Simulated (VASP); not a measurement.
# InAs (R3m) in VASP: further runs

The runs below take InAs through single point, with r2SCAN.

Program: VASP 6.6.1. These are calculated values, not measurements. Logs are shortened: lines on timing, memory, paths and dates and some standing lists are left out, and cuts for length are marked.

## (1) The cell of the first run

The structure is trigonal, space group R3m (No. 160). Conventional cell: a = 4.277 Å, b = 4.277 Å, c = 10.639 Å, α = 90.00°, β = 90.00°, γ = 120.00°. In (site symmetry 3m) has 4 As at 2.63 to 2.64 Å within 3.5 Å. Within 3.5 Å of As (site symmetry 3m) lie 4 In at 2.63 to 2.64 Å.

## (2) Single point, r2SCAN (epitaxial 111 strain -1.0%)

File POSCAR:

```
InAs
1.0
    0.0314974636      3.0555420319      3.0555420319
    3.0555420319      0.0314974636      3.0555420319
    3.0555420319      3.0555420319      0.0314974636
In As
1 1
Direct
    0.0008427780      0.0008427780      0.0008427780
    0.2491572220      0.2491572220      0.2491572220
```

File INCAR.step1:

```
  ALGO = Normal
  EDIFF = 1E-4
  ENCUT = 520
  GGA = PE
  ISMEAR = -1
  LASPH = True
  LCHARG = False
  LREAL = False
  LWAVE = True
  NBANDS = 16
  NELM = 80
  PREC = Accurate
  SIGMA = 0.02
```

File INCAR.step2:

```
  ALGO = Normal
  EDIFF = 1E-6
  ENCUT = 520
  ISIF = 2
  ISMEAR = -1
  ISTART = 1
  LASPH = True
  LCHARG = False
  LMIXTAU = True
  LREAL = False
  LWAVE = False
  METAGGA = R2SCAN
  NBANDS = 16
  NELM = 80
  PREC = Accurate
  SIGMA = 0.02
```

File KPOINTS:

```
k-points
0
Gamma
  8 8 8
```

Potentials or basis: VASP PAW PBE potentials, release 64 (In_d, As).

Launch:

```console
$ cat potpaw_PBE.64/In_d/POTCAR potpaw_PBE.64/As/POTCAR > POTCAR
$ cp INCAR.step1 INCAR
$ mpirun -np 1 vasp_std > vasp.out
$ cp INCAR.step2 INCAR
$ mpirun -np 1 vasp_std > vasp.out
```

OUTCAR:

```text
EDIFF = 1E-6
   ENCUT = 520
   ISIF = 2
   ISMEAR = -1
   ISTART = 1
   LASPH = True
   LREAL = False
   METAGGA = R2SCAN
   NELM = 80
   PREC = Accurate

 ion  position               nearest neighbor table
   1  0.001  0.001  0.001-   2 2.63   2 2.63   2 2.63   2 2.64
   2  0.249  0.249  0.249-   1 2.63   1 2.63   1 2.63   1 2.64

  LATTYP: Found a trigonal (rhomboedric) cell.
 ALAT       =     4.3213037741
 COS(alpha) =     0.5102811949

  Lattice vectors:

 A1 = (   0.0314974636,   3.0555420319,   3.0555420319)
 A2 = (   3.0555420319,   0.0314974636,   3.0555420319)
 A3 = (   3.0555420319,   3.0555420319,   0.0314974636)

Analysis of symmetry for initial positions (statically):
=====================================================================
 Subroutine PRICEL returns:
 Original cell was already a primitive cell.

 Routine SETGRP: Setting up the symmetry group for a
 trigonal (rhombohedral) supercell.

 Subroutine GETGRP returns: Found  6 space group operations
 (whereof  6 operations were pure point group operations)
 out of a pool of 12 trial point group operations.

The static configuration has the point symmetry C_3v.

Analysis of symmetry for dynamics (positions and initial velocities):
=====================================================================
 Subroutine PRICEL returns:
 Original cell was already a primitive cell.

 Routine SETGRP: Setting up the symmetry group for a
 trigonal (rhombohedral) supercell.

 Subroutine GETGRP returns: Found  6 space group operations
 (whereof  6 operations were pure point group operations)
 out of a pool of 12 trial point group operations.

The dynamic configuration has the point symmetry C_3v.

 Subroutine INISYM returns: Found  6 space group operations
 (whereof  6 operations are pure point group operations),
 and found     1 'primitive' translations

----------------------------------------------------------------------------------------

                                     Primitive cell

  volume of cell :      56.1730

  direct lattice vectors                    reciprocal lattice vectors
     0.031497464  3.055542032  3.055542032    -0.166189304  0.164493653  0.164493653
     3.055542032  0.031497464  3.055542032     0.164493653 -0.166189304  0.164493653
     3.055542032  3.055542032  0.031497464     0.164493653  0.164493653 -0.166189304

  length of vectors
     4.321303774  4.321303774  4.321303774     0.285893701  0.285893701  0.285893701

  position of ions in fractional coordinates (direct lattice)
     0.000842778  0.000842778  0.000842778
     0.249157222  0.249157222  0.249157222

  ion indices of the primitive-cell ions
   primitive index   ion index
                 1           1
                 2           2

----------------------------------------------------------------------------------------

 KPOINTS: k-points

Automatic generation of k-mesh.
 Grid dimensions read from file:
 generate k-points for:    8    8    8

 Generating k-lattice:

  Cartesian coordinates                     Fractional coordinates (reciprocal lattice)
    -0.020773663  0.020561707  0.020561707     0.125000000  0.000000000  0.000000000
     0.020561707 -0.020773663  0.020561707     0.000000000  0.125000000  0.000000000
     0.020561707  0.020561707 -0.020773663     0.000000000  0.000000000  0.125000000

  Length of vectors
     0.035736713  0.035736713  0.035736713

  Shift w.r.t. Gamma in fractional coordinates (k-lattice)
     0.000000000  0.000000000  0.000000000

 Subroutine IBZKPT returns following result:
 ===========================================

 Found     65 irreducible k-points:

 Following reciprocal coordinates:
            Coordinates               Weight
  0.000000  0.000000  0.000000      1.000000
  0.125000  0.000000 -0.000000      6.000000
  0.250000  0.000000 -0.000000      6.000000
  0.375000  0.000000 -0.000000      6.000000
  0.500000  0.000000 -0.000000      3.000000
  0.125000  0.125000 -0.000000      6.000000
[... 16 lines left out ...]
  0.250000  0.125000  0.125000      6.000000
  0.375000  0.125000  0.125000      6.000000
 [... further k-points ...]
   k-points           NKPTS =     65   k-points in BZ     NKDIM =     65   number of bands    NBANDS=     16
   number of dos      NEDOS =    301   number of ions     NIONS =      2
   total plane-waves  NPLWV =  32768
   dimension x,y,z NGX =    32 NGY =   32 NGZ =   32
   dimension x,y,z NGXF=    64 NGYF=   64 NGZF=   64
   ions per type =               1   1
   NGX,Y,Z   is equivalent  to a cutoff of  12.31, 12.31, 12.31 a.u.
   NGXF,Y,Z  is equivalent  to a cutoff of  24.62, 24.62, 24.62 a.u.
 SYSTEM =  unknown system
   PREC   = accura    normal or accurate (medium, high low for compatibility)
   ISTART =      1    job   : 0-new  1-cont  2-samecut
   ICHARG =      0    charge: 1-file 2-atom 10-const
   ISPIN  =      1    spin polarized calculation?
   LNONCOLLINEAR =      F non collinear calculations
   LSORBIT =      F    spin-orbit coupling
   LASPH  =      T    aspherical Exc in radial PAW
   ENCUT  =  520.0 eV  38.22 Ry    6.18 a.u.   8.03  8.03  8.03*2*pi/ulx,y,z
   NELM   =     80;   NELMIN=  2; NELMDL=  0     # of ELM steps
   EDIFF  = 0.1E-05   stopping-criterion for ELM
   LREAL  =      F    real-space projection
   EDIFFG = 0.1E-04   stopping-criterion for IOM
   NSW    =      0    number of steps for IOM
   IBRION =     -1    ionic relax: 0-MD 1-quasi-New 2-CG
   NFREE  =      0    steps in history (QN), initial steepest desc. (CG)
   ISIF   =      2    stress and relaxation
   ISYM   =      2    0-nonsym 1-usesym 2-fastsym
   POTIM  = 0.5000    time-step for ionic-motion
   TEBEG  =    0.0;   TEEND  =   0.0 temperature during run
   PSTRESS=    0.0 pullay stress
   NELECT =      18.0000    total number of electrons
   NUPDOWN=      -1.0000    fix difference up-down
   EMIN   =  10.00;   EMAX   =-10.00  energy-range for DOS
   EFERMI =   0.00;   METHOD = LEGACY
   ISMEAR =    -1;   SIGMA  =   0.02  broadening in eV -4-tet -1-fermi 0-gaus
   EFERMI_NEDOS =   21; number of points for ismear=-14 and -15
   IALGO  =     38    algorithm
   IMIX   =      4    mixing-type and parameters
     AMIX     =   0.40;   BMIX     =  1.00
     AMIX_MAG =   1.60;   BMIX_MAG =  1.00
  volume/ion in A,a.u.               =      28.09       189.54
  Fermi-wavevector in a.u.,A,eV,Ry     =   1.120271  2.117006 17.075419  1.255008
  Thomas-Fermi vector in A             =   2.256917
   LORBIT       =      0    0 simple, 1 ext, 2 COOP (PROOUT), +10 PAW based schemes
   METAGGA = R2SCAN    functional components
   LHFCALC =     F    Hartree Fock is set to
   AEXX    =    0.0000 exact exchange contribution
   IVDW    =     0    specifies the selected vdW correction
   LEPSILON=     F    determine dielectric tensor
   LRPA    =     F    only Hartree local field effects (RPA)
 non-spin polarized calculation
  energy-cutoff  :      520.00
  volume of cell :       56.17
 maximum number of plane-waves:      1534
   NGX = 17   NGY = 17   NGZ = 17

 number of electron      17.9999993 magnetization

 Free energy of the ion-electron system (eV)
  ---------------------------------------------------
  ext. energy  EPLUGINS =         0.00000000
  ---------------------------------------------------
  free energy    TOTEN  =       -38.05425630 eV

  energy without entropy =      -38.05421644  energy(sigma->0) =      -38.05423637

 E-fermi :   4.2175     XC(G=0):  -9.5831

 val. band max:        4.1486135173   @ k =   0.0000   0.0000   0.0000
 cond. band min:       4.2717951360   @ k =   0.0000   0.0000   0.0000
 fundamental gap:      0.1231816187
 Fermi energy:         4.2174839173

 k-point     1 :       0.0000    0.0000    0.0000
  band No.  band energies     occupation
      1     -10.7085      2.00000
      2     -10.7085      2.00000
      3     -10.7071      2.00000
      4     -10.5675      2.00000
      5     -10.5675      2.00000
      6      -8.0817      2.00000
[... 8 lines left out ...]
     15      14.2473      0.00000
     16      14.2473      0.00000

 k-point     2 :       0.1250    0.0000   -0.0000
  band No.  band energies     occupation
      1     -10.7297      2.00000
      2     -10.7024      2.00000
      3     -10.7012      2.00000
      4     -10.5678      2.00000
      5     -10.5674      2.00000
      6      -7.9145      2.00000
[... 8 lines left out ...]
     15      13.3439      0.00000
     16      13.4096      0.00000

 k-point     3 :       0.2500    0.0000   -0.0000
  band No.  band energies     occupation
      1     -10.7774      2.00000
      2     -10.6891      2.00000
      3     -10.6878      2.00000
      4     -10.5669      2.00000
      5     -10.5657      2.00000
      6      -7.4580      2.00000
[... 8 lines left out ...]
     15      13.0624      0.00000
     16      13.2139      0.00000

 k-point     4 :       0.3750    0.0000   -0.0000
  band No.  band energies     occupation
      1     -10.8210      2.00000
      2     -10.6783      2.00000
      3     -10.6769      2.00000
      4     -10.5635      2.00000
      5     -10.5613      2.00000
      6      -6.8781      2.00000
[... 8 lines left out ...]
     15      14.0208      0.00000
     16      14.2550      0.00000

 k-point     5 :       0.5000    0.0000   -0.0000
  band No.  band energies     occupation
      1     -10.8382      2.00000
      2     -10.6746      2.00000
      3     -10.6732      2.00000
      4     -10.5611      2.00000
      5     -10.5586      2.00000
      6      -6.5714      2.00000
[... 8 lines left out ...]
     15      15.2855      0.00000
     16      15.6075      0.00000

 k-point     6 :       0.1250    0.1250   -0.0000
  band No.  band energies     occupation
      1     -10.7418      2.00000
      2     -10.6970      2.00000
      3     -10.6956      2.00000
      4     -10.5719      2.00000
      5     -10.5641      2.00000
      6      -7.8613      2.00000
[... 8 lines left out ...]
     15      13.3626      0.00000
     16      14.4235      0.00000

 k-point     7 :       0.2500    0.1250   -0.0000
  band No.  band energies     occupation
      1     -10.7801      2.00000
      2     -10.6859      2.00000
      3     -10.6817      2.00000
      4     -10.5752      2.00000
      5     -10.5610      2.00000
      6      -7.5026      2.00000
[... 8 lines left out ...]
     15      14.1424      0.00000
     16      14.2651      0.00000

 k-point     8 :       0.3750    0.1250   -0.0000
  band No.  band energies     occupation
      1     -10.8203      2.00000
      2     -10.6762      2.00000
      3     -10.6697      2.00000
      4     -10.5731      2.00000
      5     -10.5583      2.00000
      6      -6.9518      2.00000
[... 8 lines left out ...]
     15      14.1037      0.00000
     16      14.7797      0.00000

 k-point     9 :       0.5000    0.1250   -0.0000
  band No.  band energies     occupation
      1     -10.8428      2.00000
      2     -10.6711      2.00000
      3     -10.6653      2.00000
      4     -10.5666      2.00000
      5     -10.5589      2.00000
      6      -6.5114      2.00000
[... 8 lines left out ...]
     15      14.9013      0.00000
     16      15.4359      0.00000
[... 172 lines left out ...]
 k-point    19 :       0.5000    0.3750   -0.0000
  band No.  band energies     occupation
      1     -10.8851      2.00000
      2     -10.6367      2.00000
      3     -10.6295      2.00000
      4     -10.5983      2.00000
      5     -10.5477      2.00000
      6      -6.1395      2.00000
[... 8 lines left out ...]
     15      15.9603      0.00000
     16      16.6480      0.00000

 k-point    20 :      -0.3750    0.3750    0.0000
  band No.  band energies     occupation
      1     -10.8765      2.00000
      2     -10.6479      2.00000
      3     -10.6348      2.00000
      4     -10.5875      2.00000
      5     -10.5548      2.00000
      6      -6.0466      2.00000
[... 8 lines left out ...]
     15      14.5591      0.00000
     16      17.5306      0.00000

 k-point    21 :       0.5000    0.5000   -0.0000
  band No.  band energies     occupation
      1     -10.8963      2.00000
      2     -10.6265      2.00000
      3     -10.6232      2.00000
      4     -10.6051      2.00000
      5     -10.5442      2.00000
      6      -6.0378      2.00000
[... 8 lines left out ...]
     15      16.1435      0.00000
     16      16.7671      0.00000

 k-point    22 :       0.1250    0.1250    0.1250
  band No.  band energies     occupation
      1     -10.7267      2.00000
      2     -10.7029      2.00000
      3     -10.7029      2.00000
      4     -10.5676      2.00000
      5     -10.5676      2.00000
      6      -7.9208      2.00000
[... 8 lines left out ...]
     15      13.4233      0.00000
     16      13.4233      0.00000

 k-point    23 :       0.2500    0.1250    0.1250
  band No.  band energies     occupation
      1     -10.7578      2.00000
      2     -10.6961      2.00000
      3     -10.6895      2.00000
      4     -10.5704      2.00000
      5     -10.5649      2.00000
      6      -7.6602      2.00000
[... 8 lines left out ...]
     15      13.2503      0.00000
     16      14.0068      0.00000

 k-point    24 :       0.3750    0.1250    0.1250
  band No.  band energies     occupation
      1     -10.8022      2.00000
      2     -10.6820      2.00000
      3     -10.6768      2.00000
      4     -10.5693      2.00000
      5     -10.5633      2.00000
      6      -7.1538      2.00000
[... 8 lines left out ...]
     15      13.6045      0.00000
     16      14.7668      0.00000

 [... further k-points ...]
[... 5 lines left out ...]
  --------------------------------------------------------------------------------------
  -------------------------------------------------------------------------------------
  Total        0.2981068      0.2981068      0.2981068     -0.1441034     -0.1441034     -0.1441034
  in kB        8.5026667      8.5026667      8.5026667     -4.1101487     -4.1101487     -4.1101487
  external PRESSURE =       8.5026667 kB  Pullay stress =       0.0000000 kB

 VOLUME and BASIS-vectors are now :
 -----------------------------------------------------------------------------
  energy-cutoff  :      520.00
  volume of cell :       56.17
      direct lattice vectors                 reciprocal lattice vectors
     0.031497464  3.055542032  3.055542032    -0.166189304  0.164493653  0.164493653
     3.055542032  0.031497464  3.055542032     0.164493653 -0.166189304  0.164493653
     3.055542032  3.055542032  0.031497464     0.164493653  0.164493653 -0.166189304

 POSITION                                       TOTAL-FORCE (eV/Angst)
 -----------------------------------------------------------------------------------
      0.00518      0.00518      0.00518         0.000136      0.000136      0.000136
      1.53047      1.53047      1.53047        -0.000136     -0.000136     -0.000136
 -----------------------------------------------------------------------------------
    total drift:                                0.000361      0.000361      0.000361

  FREE ENERGIE OF THE ION-ELECTRON SYSTEM (eV)
  ---------------------------------------------------
  free  energy   TOTEN  =       -38.0542562998 eV

  energy  without entropy=      -38.0542164385  energy(sigma->0) =      -38.05423637
```

Run time: 4 min. Hardware: 1 thread of Intel Xeon 8259CL, shared host; peak memory 0.22 GiB.

Results:

| Quantity | Value |
| --- | --- |
| Free energy | -38.0543 eV |
| Pressure | 0.9 GPa |
| Band gap on the k mesh | 0.12 eV |

Caveat: the cell differs from its parent crystal (epitaxial 111 strain -1.0%); the PAW data sets were made with another functional, which shifts forces and pressure a little; spin-orbit coupling is left out, which moves the levels of the heavy elements.

## (3) Single point, r2SCAN (epitaxial 111 strain +1.0%)

File POSCAR:

```
InAs
1.0
   -0.0328476838      3.0522886940      3.0522886940
    3.0522886940     -0.0328476838      3.0522886940
    3.0522886940      3.0522886940     -0.0328476838
In As
1 1
Direct
   -0.0009266744     -0.0009266744     -0.0009266744
    0.2509266744      0.2509266744      0.2509266744
```

File INCAR.step1:

```
SYSTEM = InAs
PREC     = Accurate       ! precision mode
ENCUT    = 520            ! plane-wave cutoff, eV
ISMEAR   = -1             ! smearing method
SIGMA    = 0.02           ! smearing width, eV
LREAL    = .False.        ! projectors in reciprocal space
LASPH    = .True.         ! aspherical terms in the spheres
NELM     = 80             ! most SCF steps
NBANDS   = 16             ! bands
GGA      = PE             ! functional
ALGO     = Normal         ! electronic algorithm
EDIFF    = 1E-4           ! SCF threshold, eV
LWAVE    = .True.         ! write WAVECAR
LCHARG   = .False.        ! write CHGCAR
```

File INCAR.step2:

```
SYSTEM = InAs
PREC     = Accurate       ! precision mode
ENCUT    = 520            ! plane-wave cutoff, eV
EDIFF    = 1E-6           ! SCF threshold, eV
ISMEAR   = -1             ! smearing method
SIGMA    = 0.02           ! smearing width, eV
LREAL    = .False.        ! projectors in reciprocal space
LASPH    = .True.         ! aspherical terms in the spheres
NELM     = 80             ! most SCF steps
ALGO     = Normal         ! electronic algorithm
ISIF     = 2              ! what is computed and relaxed
LWAVE    = .False.        ! write WAVECAR
LCHARG   = .False.        ! write CHGCAR
METAGGA  = R2SCAN         ! meta-GGA
LMIXTAU  = .True.       
NBANDS   = 16             ! bands
ISTART   = 1
```

File KPOINTS:

```
regular mesh
0
Gamma
  8 8 8
  0 0 0
```

Potentials or basis: VASP PAW PBE potentials, release 64 (In_d, As).

Launch:

```console
$ cat potpaw_PBE.64/In_d/POTCAR potpaw_PBE.64/As/POTCAR > POTCAR
$ cp INCAR.step1 INCAR
$ mpirun -np 1 vasp_std > vasp.out
$ cp INCAR.step2 INCAR
$ mpirun -np 1 vasp_std > vasp.out
```

Wall time 3.7 min (1 thread of Intel Xeon 8259CL, shared host); peak memory 0.23 GiB.

It converged, with:

| Property | Result |
| --- | --- |
| Free energy | -38.0549 eV |
| Pressure | -0.8 GPa |
| Largest force | 0.005 eV/Å |
| Band gap on the k mesh | 0.10 eV |

Forces in eV/Å, atoms in the order of the input:
```
In   0.003  0.003  0.003
As  -0.003 -0.003 -0.003
```

Stress tensor (GPa, compression positive):
```
-0.75  0.37  0.37
 0.37 -0.75  0.37
 0.37  0.37 -0.75
```

Levels at points of the mesh, in eV from the valence-band top:
```csv
k point,band 6,band 7,band 8,band 9,band 10,band 11,band 12,band 13
"(0.00, 0.00, 0.00)",-12.00,-0.02,-0.02,0.00,0.10,4.22,4.22,4.37
"(0.50, 0.00, 0.00)",-10.61,-5.65,-0.95,-0.88,1.27,5.05,5.07,7.25
"(0.50, 0.50, 0.00)",-10.07,-5.73,-2.28,-2.17,1.89,2.37,9.43,9.65
"(0.50, 0.50, 0.50)",-10.54,-5.60,-1.00,-1.00,1.09,4.96,4.96,7.19
```

Caveat: the cell differs from its parent crystal (epitaxial 111 strain +1.0%); the PAW data sets were made with another functional, which shifts forces and pressure a little; spin-orbit coupling is left out, which moves the levels of the heavy elements.

(Continued in part 2 of 2.)
